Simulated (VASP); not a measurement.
**Li4ScIn2: single point with PBEsol**

Crystal: Li4ScIn2.

```
CELL_PARAMETERS angstrom
4.78569 0.00000 0.00000
-2.39285 4.14453 0.00000
-2.39285 1.38151 6.75515
ATOMIC_POSITIONS crystal
In 0.41001 0.58999 0.23004
In 0.26782 0.73218 0.80345
Sc 0.12664 0.87336 0.37991
Li 0.84419 0.15581 0.53258
Li 0.69655 0.30345 0.08964
Li 0.97620 0.02380 0.92860
Li 0.55070 0.44930 0.65209
```

```yaml
Program: VASP 6.6.1
Task: single point
Functional: PBEsol
Potentials_or_basis: VASP PAW PBE potentials, release 64 (In_d, Sc_sv, Li_sv)
Cutoff: 520 eV
k_mesh: 5 × 5 × 5
Occupations: fermi-dirac, width 0.0657 eV
Spin: no spin polarisation
Dipole_correction: no
Further_INCAR_settings: ALGO = Normal; EDIFF = 1e-06; NBANDS = 34
```

The band gap on the k mesh is zero (an odd number of electrons rules out a gap without spin polarisation).

Forces in eV/Å, atoms in the order of the input:
```
In   0.000  0.000  0.002
In   0.000  0.000  0.002
Sc   0.000  0.000  0.001
Li   0.000  0.000 -0.001
Li   0.000  0.000 -0.003
Li   0.000  0.000  0.001
Li   0.000  0.000 -0.001
```

Levels at points of the mesh, in eV from the Fermi level:
| k point | band 20 | band 21 | band 22 | band 23 | band 24 | band 25 | band 26 | band 27 | band 28 | band 29 |
| --- | --- | --- | --- | --- | --- | --- | --- | --- | --- | --- |
| (0.00, 0.00, 0.00) | -4.83 | -2.86 | -0.57 | -0.57 | 0.58 | 0.58 | 0.79 | 2.15 | 2.15 | 3.10 |

It used 89 s of CPU time on 1 thread of Intel Xeon 8481C, on a shared host.

Caveat: the PAW data sets were made with another functional, which shifts forces and pressure a little; spin-orbit coupling is left out, which moves the levels of the heavy elements.
